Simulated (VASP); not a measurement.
# Sr (Fd-3m) in VASP: further runs, part 2 of 2

VASP 6.6.1. The steps go on from the part before.

## 4. Single point, PBE (123.68 Å³/atom)

This run uses another cell than the first one, of 123.68 Å³/atom.

INCAR

```
SYSTEM = Sr
  PREC = Accurate
  ENCUT = 520
  EDIFF = 1E-6
  ISMEAR = -1
  SIGMA = 0.1
  LREAL = .FALSE.
  LASPH = .TRUE.
  NELM = 100
  ALGO = Normal
  ISIF = 2
  LWAVE = .FALSE.
  LCHARG = .FALSE.
  GGA = PE
  NBANDS = 17
```

KPOINTS

```
regular mesh
0
G
  10 10 10
  0 0 0
```

POSCAR

```
Sr
1.0
    0.0000000000      4.9823354386      4.9823354386
    4.9823354386      0.0000000000      4.9823354386
    4.9823354386      4.9823354386      0.0000000000
Sr
2
Direct
    0.1250000000      0.1250000000      0.1250000000
    0.8750000000      0.8750000000      0.8750000000
```

Potentials or basis: VASP PAW PBE potentials, release 64 (Sr_sv).

Command:

```console
$ cat potpaw_PBE.64/Sr_sv/POTCAR > POTCAR
$ mpirun -np 1 vasp_std > vasp.out
```

OUTCAR:

```text
SYSTEM = Sr
   PREC = Accurate
   ENCUT = 520
   EDIFF = 1E-6
   ISMEAR = -1
   LREAL = .FALSE.
   LASPH = .TRUE.
   NELM = 100
   ISIF = 2
   GGA = PE

 ion  position               nearest neighbor table
   1  0.125  0.125  0.125-   2 4.31   2 4.31   2 4.31   2 4.31
   2  0.875  0.875  0.875-   1 4.31   1 4.31   1 4.31   1 4.31

  LATTYP: Found a face centered cubic cell.
 ALAT       =     9.9646708772

  Lattice vectors:

 A1 = (   0.0000000000,   4.9823354386,   4.9823354386)
 A2 = (   4.9823354386,   0.0000000000,   4.9823354386)
 A3 = (   4.9823354386,   4.9823354386,   0.0000000000)

Analysis of symmetry for initial positions (statically):
=====================================================================
 Subroutine PRICEL returns:
 Original cell was already a primitive cell.

 Routine SETGRP: Setting up the symmetry group for a
 face centered cubic supercell.

 Subroutine GETGRP returns: Found 48 space group operations
 (whereof 12 operations were pure point group operations)
 out of a pool of 48 trial point group operations.

The static configuration has the point symmetry D_3d.
 The point group associated with its full space group is O_h .

Analysis of symmetry for dynamics (positions and initial velocities):
=====================================================================
 Subroutine PRICEL returns:
 Original cell was already a primitive cell.

 Routine SETGRP: Setting up the symmetry group for a
 face centered cubic supercell.

 Subroutine GETGRP returns: Found 48 space group operations
 (whereof 12 operations were pure point group operations)
 out of a pool of 48 trial point group operations.

The dynamic configuration has the point symmetry D_3d.
 The point group associated with its full space group is O_h .

 Subroutine INISYM returns: Found 48 space group operations
[... 112 lines left out ...]
   ISMEAR =    -1;   SIGMA  =   0.10  broadening in eV -4-tet -1-fermi 0-gaus
   EFERMI_NEDOS =   21; number of points for ismear=-14 and -15
   IALGO  =     38    algorithm
   IMIX   =      4    mixing-type and parameters
     AMIX     =   0.40;   BMIX     =  1.00
     AMIX_MAG =   1.60;   BMIX_MAG =  1.00
  volume/ion in A,a.u.               =     123.68       834.63
  Fermi-wavevector in a.u.,A,eV,Ry     =   0.707905  1.337747  6.818288  0.501130
  Thomas-Fermi vector in A             =   1.794079
   LORBIT       =      0    0 simple, 1 ext, 2 COOP (PROOUT), +10 PAW based schemes
   GGA     = PE    functional components
   LHFCALC =     F    Hartree Fock is set to
   AEXX    =    0.0000 exact exchange contribution
   IVDW    =     0    specifies the selected vdW correction
   LEPSILON=     F    determine dielectric tensor
   LRPA    =     F    only Hartree local field effects (RPA)
 non-spin polarized calculation
  energy-cutoff  :      520.00
  volume of cell :      247.36
 maximum number of plane-waves:      6710
 NGX is ok and might be reduce to    54
   NGX = 27   NGY = 27   NGZ = 27

 number of electron      20.0000000 magnetization

 Free energy of the ion-electron system (eV)
  ---------------------------------------------------
  ext. energy  EPLUGINS =         0.00000000
  ---------------------------------------------------
  free energy    TOTEN  =        -1.39926303 eV

  energy without entropy =       -1.29868395  energy(sigma->0) =       -1.34897349

 E-fermi :  -0.4882     XC(G=0):  -5.0225

 val. band max:       -0.4930985269   @ k =  -0.3000   0.4000   0.1000
 cond. band min:      -0.4678077335   @ k =  -0.4000   0.3000   0.0000
 fundamental gap:      0.0252907933
 Fermi energy:        -0.4881841870

 k-point     1 :       0.0000    0.0000    0.0000
  band No.  band energies     occupation
      1     -38.2430      2.00000
      2     -38.2354      2.00000
      3     -20.2029      2.00000
      4     -20.2029      2.00000
      5     -20.2029      2.00000
      6     -20.1565      2.00000
[... 457 lines left out ...]
      4     -20.2093      2.00000
      5     -20.1906      2.00000
      6     -20.1692      2.00000
[... 9 lines left out ...]
     16       0.9060      0.00000
     17       1.0141      0.00000

 [... further k-points ...]

------------------------ aborting loop because EDIFF is reached ----------------------------------------

  FORCE on cell =-STRESS in cart. coord.  units (eV):
  Direction    XX          YY          ZZ          XY          YZ          ZX
  --------------------------------------------------------------------------------------
  -------------------------------------------------------------------------------------
  Total       -0.3815155     -0.3815155     -0.3815155     -0.0000000      0.0000000     -0.0000000
  in kB       -2.4711202     -2.4711202     -2.4711202     -0.0000000      0.0000000     -0.0000000
  external PRESSURE =      -2.4711202 kB  Pullay stress =       0.0000000 kB

 VOLUME and BASIS-vectors are now :
 -----------------------------------------------------------------------------
  energy-cutoff  :      520.00
  volume of cell :      247.36
      direct lattice vectors                 reciprocal lattice vectors
     0.000000000  4.982335439  4.982335439    -0.100354544  0.100354544  0.100354544
     4.982335439  0.000000000  4.982335439     0.100354544 -0.100354544  0.100354544
     4.982335439  4.982335439  0.000000000     0.100354544  0.100354544 -0.100354544

 POSITION                                       TOTAL-FORCE (eV/Angst)
 -----------------------------------------------------------------------------------
      1.24558      1.24558      1.24558         0.000000     -0.000000      0.000000
      8.71909      8.71909      8.71909        -0.000000      0.000000     -0.000000
 -----------------------------------------------------------------------------------
    total drift:                               -0.000000      0.000000     -0.000000

  FREE ENERGIE OF THE ION-ELECTRON SYSTEM (eV)
  ---------------------------------------------------
  free  energy   TOTEN  =        -1.3992630304 eV

  energy  without entropy=       -1.2986839488  energy(sigma->0) =       -1.34897349
```

OSZICAR:

```text
N       E                     dE             d eps       ncg     rms          rms(c)
DAV:   1     0.106470829606E+03    0.10647E+03   -0.85051E+03  1774   0.869E+02
DAV:   2     0.916252094216E+01   -0.97308E+02   -0.96186E+02  2091   0.202E+02
DAV:   3    -0.643806479222E+00   -0.98063E+01   -0.97677E+01  2751   0.430E+01
DAV:   4    -0.135159355972E+01   -0.70779E+00   -0.70289E+00  2363   0.895E+00
DAV:   5    -0.136464636147E+01   -0.13053E-01   -0.13037E-01  2456   0.116E+00    0.100E+01
DAV:   6    -0.138209464938E+01   -0.17448E-01   -0.12484E-02  2227   0.870E-01    0.564E+00
DAV:   7    -0.139727103385E+01   -0.15176E-01   -0.20377E-02  1695   0.109E+00    0.284E-01
DAV:   8    -0.139896687124E+01   -0.16958E-02   -0.33322E-03  2604   0.253E-01    0.370E-02
DAV:   9    -0.139911712219E+01   -0.15025E-03   -0.11029E-04  2361   0.472E-02    0.264E-02
DAV:  10    -0.139925788912E+01   -0.14077E-03   -0.20169E-04  1732   0.445E-02    0.727E-03
DAV:  11    -0.139926042211E+01   -0.25330E-05   -0.87848E-06  2007   0.693E-03    0.311E-03
DAV:  12    -0.139926281947E+01   -0.23974E-05   -0.78974E-06  1352   0.669E-03    0.118E-03
DAV:  13    -0.139926303045E+01   -0.21098E-06   -0.62715E-07  1473   0.193E-03
   1 F= -.13992630E+01 E0= -.13489735E+01  d E =-.100579E+00
```

Run time: 4.6 min. Hardware: 1 thread of Oxide Virtual Turin-like, shared host; peak memory 0.45 GiB.

Results:

```
Free energy            : -1.3993 eV
Pressure               : -0.2 GPa
Band gap on the k mesh : zero (bands 10 and 11 overlap by 0.62 eV)
```

## 5. The runs side by side

| cell | gap on the mesh (eV) | pressure (GPa) |
| --- | --- | --- |
| a = 6.874 Å, angles 60.0°, 2 atoms | none | -0.1 |
| a = 6.961 Å, angles 60.0°, 2 atoms | none | -0.2 |
| a = 7.046 Å, angles 60.0°, 2 atoms | none | -0.2 |

Alike in all rows: task single point; level PBE; potentials or basis VASP PAW PBE potentials, release 64 (Sr_sv); no spin polarisation; k mesh 10 × 10 × 10; cutoff (eV) 520; smearing fermi-dirac 0.1 eV.

Absolute energies hang on the potentials; compare differences alone.

The gap in the log of VASP goes by the Fermi energy; the results here count the filled bands.